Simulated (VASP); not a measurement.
The system is Ga2BAs3.

```
CELL_PARAMETERS angstrom
4.35227 0.00000 0.00000
-2.17614 3.76918 0.00000
0.00000 0.00000 6.80763
ATOMIC_POSITIONS crystal
Ga 0.00000 0.00000 0.30949
Ga 0.00000 0.00000 0.69051
B 0.00000 0.00000 0.00000
As 0.62963 0.00000 0.00000
As 0.00000 0.62963 0.00000
As 0.37037 0.37037 0.00000
```

The cell was generated, and may not be a known phase.

* Program: VASP 6.6.1
* Task: relaxation of cell and atoms
* Functional: PBE
* Potentials or basis: VASP PAW PBE potentials, release 64 (Ga_d, B, As)
* Cutoff: 500 eV
* k mesh: 4 × 4 × 3
* Occupations: gaussian, width 0.2 eV
* Spin: no spin polarisation

At the start: pressure 61.1 GPa; volume 18.61 Å³/atom.

Task: Where does the relaxation end?

Result: Over 16 steps the energy falls by 1897.5 meV/atom and the volume is 31.31 Å³/atom (+68.2 %); space group P-62m (No. 189, to 0.1 Å) before and after.

Step by step:
```tsv
step	energy change (eV)	largest force (eV/Å)	pressure (GPa)	volume (Å³)
1	0.0000	10.1918	61.09	111.68
2	-5.9548	2.4623	-6.90	263.09
3	-10.2279	1.5051	0.53	170.26
4	-10.2392	1.4672	0.89	168.95
5	-10.2492	1.4707	1.47	166.96
6	-10.6964	1.3235	-0.12	173.80
7	-10.8899	1.0925	-1.24	181.71
8	-11.1930	0.6615	0.24	179.30
9	-11.2821	0.7515	2.15	177.01
10	-11.3150	0.5333	0.76	188.49
11	-11.3463	0.2353	1.18	183.71
12	-11.3682	0.2647	-0.79	191.50
13	-11.3787	0.0942	-0.12	188.58
14	-11.3821	0.0978	-0.05	188.20
15	-11.3845	0.1038	0.10	187.44
16	-11.3851	0.0623	0.00	187.86
```

Final structure:
```yaml
crystal:
  lattice:
    - [5.48379, 0.00000, 0.00000]
    - [-2.74189, 4.74910, 0.00000]
    - [0.00000, 0.00000, 7.21356]
  atoms:
    - { symbol: Ga, position: [0.00000, 0.00000, 0.30182] }
    - { symbol: Ga, position: [0.00000, 0.00000, 0.69818] }
    - { symbol: B, position: [0.00000, 0.00000, 0.00000] }
    - { symbol: As, position: [0.62842, 0.00000, 0.00000] }
    - { symbol: As, position: [0.00000, 0.62842, 0.00000] }
    - { symbol: As, position: [0.37158, 0.37158, 0.00000] }
```

Caveat: the k points lie up to 0.33 Å⁻¹ apart in the final cell, too coarse for converged energies and pressures of a metal; the volume moved by over 15 % at a fixed basis, so the end points are rough; the relaxation stopped at a loose force limit of 0.08 eV/Å, so its end isn't a converged minimum.

Cost: the PBE cell relaxation behind this (6 atoms in its input) took 5.3 min of wall time on one MPI rank of Intel Xeon 8481C. Command: `mpirun -np 1 vasp_std > vasp.out`. The host was shared, so the time is rough.
